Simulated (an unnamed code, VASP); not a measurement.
**MnS: VASP beside the unnamed code**

INCAR

```
SYSTEM = MnS
PREC     = Accurate       ! precision mode
ENCUT    = 600            ! plane-wave cutoff, eV
EDIFF    = 1E-7           ! SCF threshold, eV
ISMEAR   = -1             ! smearing method
SIGMA    = 0.05           ! smearing width, eV
LREAL    = .FALSE.        ! projectors in reciprocal space
LASPH    = .TRUE.         ! aspherical terms in the spheres
NELM     = 150            ! most SCF steps
ALGO     = Normal         ! electronic algorithm
ISIF     = 3              ! what is computed and relaxed
LWAVE    = .FALSE.        ! write WAVECAR
LCHARG   = .FALSE.        ! write CHGCAR
ISPIN    = 2              ! spin polarisation
MAGMOM   = 4 0            ! initial moments
LORBIT   = 11             ! projections on sites
LMAXMIX  = 4              ! l up to which the mixer works
GGA      = PS             ! functional
IVDW     = 13             ! dispersion correction
IBRION   = 2              ! ionic algorithm
NSW      = 60             ! ionic steps
EDIFFG   = -0.01          ! ionic threshold
```

KPOINTS

```
Automatic mesh
0
G
  9 9 9
  0 0 0
```

File POSCAR:

```
MnS
1.0
    0.0000000000      2.6045000000      2.6045000000
    2.6045000000      0.0000000000      2.6045000000
    2.6045000000      2.6045000000      0.0000000000
Mn S
1 1
Direct
    0.0000000000      0.0000000000      0.0000000000
    0.5000000000      0.5000000000      0.5000000000
```

Contents of input.yaml:

```yaml
crystal:
  lattice:
    - [0.0, 2.6045, 2.6045]
    - [2.6045, 0.0, 2.6045]
    - [2.6045, 2.6045, 0.0]
  atoms:
    - { symbol: Mn, position: [0.0, 0.0, 0.0], spin: 4.0 }
    - { symbol: S, position: [0.5, 0.5, 0.5] }
hamiltonian:
  xc: pbesol
  pseudopotentials: { kind: paw }
  dispersion: d4
magnetization:
  spin_polarized: true
kpoints:
  mp_grid: { grid: [9, 9, 9] }
scf:
  occupations: { method: fermi_dirac, width: 0.05 }
output:
  forces: true
  stress: true
  write_density: true
  write_potential: true
  elf: true
  volumetric_format: npy
relax:
  f_tol: 0.01
  max_steps: 40
  cell: { stress_tol: 0.05 }
```

Alike in both runs: task relaxation of cell and atoms; functional PBEsol; dispersion D4; k mesh 9 × 9 × 9; occupations fermi-dirac, width 0.05 eV; collinear spin.

```csv
,VASP,unnamed code
version,VASP 6.6.1,unnamed code
potentials or method,"VASP PAW PBE potentials, release 64 (Mn_pv, S)",unnamed-code PAW
plane-wave cutoff (eV),600,420
valence electrons in the cell,19,21
```

```tsv
	VASP	unnamed code	unnamed code less VASP
gap on the k mesh at the Fermi level, each at its own relaxed structure (eV)	none	none	-
net moment per atom (μB)	1.97	1.97	-0.003
size of the moment on the site where the two differ most (μB)	3.66	3.52	-0.135
relaxed volume (Å³/atom)	14.49	14.45	-0.045
relaxed length of the cell vector where the two differ most in proportion (Å)	3.448	3.445	-0.0036
```

VASP's potentials were made for PBE, not for PBEsol. Site moments also hang on the region over which each program counts them. A gap of «none» marks a metal or a gap that the smearing closes. VASP's potentials hold 19 valence electrons a cell and the unnamed code's 21, so a difference there can come from the potentials and not from the codes.

Noted on VASP's run: the volume moved by over 15 %. Noted on the unnamed code's run: the volume moved by over 15 %; the plane-wave basis is chosen anew once the cell has moved, so the energies of steps on either side of that aren't comparable.

Cost of the runs:

- unnamed code: 14 s of wall time on 2 threads of an Arm Neoverse V1, started by `dft run input.yaml --threads 2 --pin off --max-ram 5632MiB --backend cpu --events-out ev --progress --plain --runs-dir out`.

Each time is that of a single run on a shared host, so it is rough. The unnamed code's time covers its whole relaxation, of 7 steps. The unnamed code was a development build. These times show the scale of the cost.
